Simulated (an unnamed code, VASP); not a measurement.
Two plane-wave programs on CdTeH2

```
CELL_PARAMETERS angstrom
4.67955 0.00000 0.00000
-2.33977 4.05261 0.00000
0.00000 0.00000 18.52995
ATOMIC_POSITIONS crystal
Cd 0.33333 0.66667 0.24447
Te 0.66667 0.33333 0.21587
H 0.94331 0.05669 0.35510
H 0.05669 0.94331 0.35510
```

Alike in both runs: task single point; functional PBE; dispersion D3(BJ); k mesh 6 × 6 × 1; occupations gaussian, width 0.05 eV; no spin polarisation.

|  | VASP | unnamed code |
| --- | --- | --- |
| version | VASP 6.6.1 | unnamed code |
| potentials or method | VASP PAW PBE potentials, release 64 (Cd, Te, H), cutoff 400 eV | scalar-relativistic, plane waves, PAW |
| valence electrons in the cell | 20 | 38 |

VASP gave:

| Item | Value |
| --- | --- |
| gap on the k mesh at the Fermi level (eV) | 1.35 |
| least direct gap on the mesh (eV) | 1.35 |
| rms of the force components (eV/Å) | 1.297 |

Which values does the unnamed code return?

gap on the k mesh at the Fermi level (eV): 1.36; least direct gap on the mesh (eV): 1.36; rms of the force components (eV/Å): 1.314.

Atom by atom the forces differ by 0.017 eV/Å (rms over components). VASP's potentials hold 20 valence electrons a cell and the unnamed code's 38, so a difference there can come from the potentials and not from the codes.

Spin-orbit coupling is off throughout.

Time and hardware:

|  | VASP | unnamed code |
| --- | --- | --- |
| wall time | not given | 11 s |
| run on | 1 core | 1 thread |
| processor | Intel Xeon Platinum 8488C (Sapphire Rapids) | Intel Xeon Platinum 8259CL (Skylake/Cascade Lake) |
| launch command | `mpirun -np 1 vasp_std > vasp.out` | `dft run input.yaml --threads 1 --pin off --max-ram 3072MiB --backend cpu --events-out ev --progress --plain --runs-dir out` |

Each time is that of a single run on a host shared with other jobs, which can slow it. A time includes anything else that the run computed. The unnamed code was a development build.
